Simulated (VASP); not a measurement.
# Zn (C2/m) in VASP: single point with LDA

Aim: the single point of Zn with LDA.

Program: VASP 6.6.1. These are calculated values, not measurements. Logs are shortened: lines on timing, memory, paths and dates and some standing lists are left out, and cuts for length are marked.

## 1. The cell of the first run

Symmetry: C2/m, No. 12, monoclinic system. Conventional cell: a = 4.824 Å, b = 2.785 Å, c = 4.512 Å, α = 90.00°, β = 90.00°, γ = 90.00°. Zn (site symmetry m) has 10 Zn at 2.27 to 2.97 Å within 3.0 Å.

## 2. Single point, LDA

The input, INCAR:

```
ALGO     = Normal         # electronic algorithm
EDIFF    = 1E-6           # SCF threshold, eV
ENCUT    = 500            # plane-wave cutoff, eV
GGA      = CA             # functional
GGA_COMPAT= False        
ISIF     = 2              # what is computed and relaxed
ISMEAR   = -1             # smearing method
LASPH    = True           # aspherical terms in the spheres
LCHARG   = True           # write CHGCAR
LELF     = True           # ELF
LREAL    = False          # projectors in reciprocal space
LVHAR    = True         
LWAVE    = False          # write WAVECAR
NBANDS   = 19             # bands
NELM     = 120            # most SCF steps
PREC     = Accurate       # precision mode
SIGMA    = 0.05           # smearing width, eV
```

The input, KPOINTS:

```
k-points
0
Gamma
  12 12 7
```

The input, POSCAR:

```
Zn
1.0
    2.7850770257      0.0000000000      0.0000000000
   -1.3925385129      2.4119474558      0.0000000000
    0.0000000000      0.0000000000      4.5118247817
Zn
2
Direct
    0.2733333333      0.6366666667      0.2050000000
    0.7266666667      0.3633333333      0.7950000000
```

Potentials or basis: VASP PAW LDA potentials, release 64 (Zn).

On the command line:

```console
$ cat potpaw_LDA.64/Zn/POTCAR > POTCAR
$ mpirun -np 1 vasp_std > vasp.out
```

OUTCAR:

```text
EDIFF = 1E-6
   ENCUT = 500
   GGA = CA
   ISIF = 2
   ISMEAR = -1
   LASPH = True
   LREAL = False
   NELM = 120
   PREC = Accurate

 ion  position               nearest neighbor table
   1  0.273  0.637  0.205-   2 2.27   2 2.56   2 2.56   2 2.97
   2  0.727  0.363  0.795-   1 2.27   1 2.56   1 2.56   1 2.97

  LATTYP: Found a hexagonal cell.
 ALAT       =     2.7850770257
 C/A-ratio  =     1.6200000000

  Lattice vectors:

 A1 = (   2.7850770257,   0.0000000000,   0.0000000000)
 A2 = (  -1.3925385129,   2.4119474558,   0.0000000000)
 A3 = (   0.0000000000,   0.0000000000,   4.5118247817)

Analysis of symmetry for initial positions (statically):
=====================================================================
 Subroutine PRICEL returns:
 Original cell was already a primitive cell.

 Routine SETGRP: Setting up the symmetry group for a
 hexagonal supercell.

 Subroutine GETGRP returns: Found  4 space group operations
 (whereof  4 operations were pure point group operations)
 out of a pool of 24 trial point group operations.

The static configuration has the point symmetry C_2h.

Analysis of symmetry for dynamics (positions and initial velocities):
=====================================================================
 Subroutine PRICEL returns:
 Original cell was already a primitive cell.

 Routine SETGRP: Setting up the symmetry group for a
 hexagonal supercell.

 Subroutine GETGRP returns: Found  4 space group operations
 (whereof  4 operations were pure point group operations)
 out of a pool of 24 trial point group operations.

The dynamic configuration has the point symmetry C_2h.

 Subroutine INISYM returns: Found  4 space group operations
 (whereof  4 operations are pure point group operations),
 and found     1 'primitive' translations

----------------------------------------------------------------------------------------

                                     Primitive cell

  volume of cell :      30.3080

  direct lattice vectors                    reciprocal lattice vectors
     2.785077026  0.000000000  0.000000000     0.359056497  0.207301365  0.000000000
    -1.392538513  2.411947456  0.000000000     0.000000000  0.414602730  0.000000000
     0.000000000  0.000000000  4.511824782     0.000000000  0.000000000  0.221639813

  length of vectors
     2.785077026  2.785077026  4.511824782     0.414602730  0.414602730  0.221639813
[... 76 lines left out ...]
   LNONCOLLINEAR =      F non collinear calculations
   LSORBIT =      F    spin-orbit coupling
   LASPH  =      T    aspherical Exc in radial PAW
   ENCUT  =  500.0 eV  36.75 Ry    6.06 a.u.   5.08  5.08  8.23*2*pi/ulx,y,z
   NELM   =    120;   NELMIN=  2; NELMDL= -5     # of ELM steps
   EDIFF  = 0.1E-05   stopping-criterion for ELM
   LREAL  =      F    real-space projection
   EDIFFG = 0.1E-04   stopping-criterion for IOM
   NSW    =      0    number of steps for IOM
   IBRION =     -1    ionic relax: 0-MD 1-quasi-New 2-CG
   NFREE  =      0    steps in history (QN), initial steepest desc. (CG)
   ISIF   =      2    stress and relaxation
   ISYM   =      2    0-nonsym 1-usesym 2-fastsym
   POTIM  = 0.5000    time-step for ionic-motion
   TEBEG  =    0.0;   TEEND  =   0.0 temperature during run
   PSTRESS=    0.0 pullay stress
   NELECT =      24.0000    total number of electrons
   NUPDOWN=      -1.0000    fix difference up-down
   EMIN   =  10.00;   EMAX   =-10.00  energy-range for DOS
   EFERMI =   0.00;   METHOD = LEGACY
   ISMEAR =    -1;   SIGMA  =   0.05  broadening in eV -4-tet -1-fermi 0-gaus
   EFERMI_NEDOS =   21; number of points for ismear=-14 and -15
   IALGO  =     38    algorithm
   IMIX   =      4    mixing-type and parameters
     AMIX     =   0.40;   BMIX     =  1.00
     AMIX_MAG =   1.60;   BMIX_MAG =  1.00
  volume/ion in A,a.u.               =      15.15       102.26
  Fermi-wavevector in a.u.,A,eV,Ry     =   1.514582  2.862145 31.211206  2.293959
  Thomas-Fermi vector in A             =   2.624220
   LORBIT       =      0    0 simple, 1 ext, 2 COOP (PROOUT), +10 PAW based schemes
   GGA     = CA    functional components
   LHFCALC =     F    Hartree Fock is set to
   AEXX    =    0.0000 exact exchange contribution
   IVDW    =     0    specifies the selected vdW correction
   LEPSILON=     F    determine dielectric tensor
   LRPA    =     F    only Hartree local field effects (RPA)
 non-spin polarized calculation
  energy-cutoff  :      500.00
  volume of cell :       30.31
 maximum number of plane-waves:       785
   NGX = 11   NGY = 11   NGZ = 17

 number of electron      24.0000015 magnetization

 Free energy of the ion-electron system (eV)
  ---------------------------------------------------
  ext. energy  EPLUGINS =         0.00000000
  ---------------------------------------------------
  free energy    TOTEN  =        -3.27260045 eV

  energy without entropy =       -3.27036760  energy(sigma->0) =       -3.27148403

 E-fermi :   2.8732     XC(G=0): -11.8509

 val. band max:        2.8108436645   @ k =   0.3333   0.3333   0.4286
 cond. band min:       2.8768439551   @ k =   0.3333   0.3333   0.2857
 fundamental gap:      0.0660002907
 Fermi energy:         2.8732271377

 k-point     1 :       0.0000    0.0000    0.0000
  band No.  band energies     occupation
      1      -7.7845      2.00000
      2      -5.8737      2.00000
      3      -5.3241      2.00000
      4      -5.0903      2.00000
      5      -5.0724      2.00000
      6      -5.0347      2.00000
[... 505 lines left out ...]
      6      -4.6861      2.00000
[... 11 lines left out ...]
     18      16.2300      0.00000
     19      18.2424      0.00000

 [... further k-points ...]

------------------------ aborting loop because EDIFF is reached ----------------------------------------

  FORCE on cell =-STRESS in cart. coord.  units (eV):
  Direction    XX          YY          ZZ          XY          YZ          ZX
  --------------------------------------------------------------------------------------
  -------------------------------------------------------------------------------------
  Total       -0.5253621     -0.6369731      0.5260667      0.0966580      0.5581306      0.9667105
  in kB      -27.7723111    -33.6724252     27.8095599      5.1096487     29.5045574     51.1033919
  external PRESSURE =     -11.2117255 kB  Pullay stress =       0.0000000 kB

 VOLUME and BASIS-vectors are now :
 -----------------------------------------------------------------------------
  energy-cutoff  :      500.00
  volume of cell :       30.31
      direct lattice vectors                 reciprocal lattice vectors
     2.785077026  0.000000000  0.000000000     0.359056497  0.207301365  0.000000000
    -1.392538513  2.411947456  0.000000000     0.000000000  0.414602730  0.000000000
     0.000000000  0.000000000  4.511824782     0.000000000  0.000000000  0.221639813

 POSITION                                       TOTAL-FORCE (eV/Angst)
 -----------------------------------------------------------------------------------
     -0.12533      1.53561      0.92492         0.573862      0.331319      1.825140
      1.51787      0.87634      3.58690        -0.573862     -0.331319     -1.825140
 -----------------------------------------------------------------------------------
    total drift:                                0.000000     -0.000000      0.000000

  FREE ENERGIE OF THE ION-ELECTRON SYSTEM (eV)
  ---------------------------------------------------
  free  energy   TOTEN  =        -3.2726004475 eV

  energy  without entropy=       -3.2703676035  energy(sigma->0) =       -3.27148403
```

stdout:

```text
POSCAR found type information on POSCAR Zn
 POSCAR found :  1 types and       2 ions
 scaLAPACK will be used
 LDA part: xc-table for (Slater(with rela. corr.)+CA(PZ))
 , standard interpolation
 POSCAR, INCAR and KPOINTS ok, starting setup
 FFT: planning ... GRIDC
 FFT: planning ... GRID_SOFT
 FFT: planning ... GRID
 WAVECAR not read
 entering main loop
```

Run time: 82 s. Hardware: 1 thread of Intel Xeon 8481C, shared host; peak memory 0.22 GiB.

Results:

```yaml
Free_energy: -3.2726 eV
Pressure: -1.1 GPa
Largest_force: 1.942 eV/Å
Band_gap_on_the_k_mesh: zero (bands 12 and 13 overlap by 3.13 eV)
```

Forces on the atoms (eV/Å):
```
Zn   0.574  0.331  1.825
Zn  -0.574 -0.331 -1.825
```

Caveat: the stress differs along the axes, from -3 to 3 GPa; forces of over 1 eV/Å act on the atoms, so gaps and moduli don't describe the material at rest.

The gap in the log of VASP goes by the Fermi energy; the results here count the filled bands.